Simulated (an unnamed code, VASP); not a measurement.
**Zn2S: VASP beside the unnamed code**

```
Zn S
1.0
     3.51062    0.00000    0.00000
     0.00000    3.51062    0.00000
     0.00000    0.00000    8.56968
Zn S
4 2
Direct
  0.50000 0.00000 0.65319
  0.00000 0.50000 0.34681
  0.00000 0.50000 0.95415
  0.50000 0.00000 0.04585
  0.00000 0.50000 0.66943
  0.50000 0.00000 0.33057
```

Change from the starting cell: species swapped into the Ta2Se type (P4/nmm, No. 129).

Alike in both runs: functional PBE; k mesh 5 × 5 × 2; occupations gaussian, width 0.2 eV; no spin polarisation.

The unnamed code relaxed the structure, and its values are those at the end. VASP's run is a single point on that final structure, the one shown.

|  | VASP | unnamed code |
| --- | --- | --- |
| version | VASP 6.6.1 | unnamed code |
| potentials or method | VASP PAW PBE potentials, release 64 (Zn, S) | scalar-relativistic, plane waves, PAW |
| plane-wave cutoff (eV) | 500 | 420 |
| valence electrons in the cell | 60 | 60 |

|  | VASP | unnamed code | unnamed code less VASP |
| --- | --- | --- | --- |
| gap on the k mesh at the Fermi level (eV) | none | none | - |
| pressure (GPa) | 0.0 | -0.2 | -0.13 |
| rms of the force components (eV/Å) | 0.010 | 0.008 | -0.0015 |

A gap of «none» marks a metal or a gap that the smearing closes. With one functional, cell and mesh, what is left measures potentials, basis and numerics.

The k mesh is coarse, so the values compare programs but aren't converged.

Time and hardware:

- unnamed code: 63 s of wall time on 1 thread of an Arm Neoverse V2, started by `dft run input.yaml --threads 1 --pin off --max-ram 2560MiB --backend cpu --events-out ev --progress --plain --runs-dir out`.

Each run was timed once on a host shared with other jobs, which can slow it. The unnamed code's time covers its whole relaxation, of 15 steps. The unnamed code was a development build. These times show the scale of the cost.
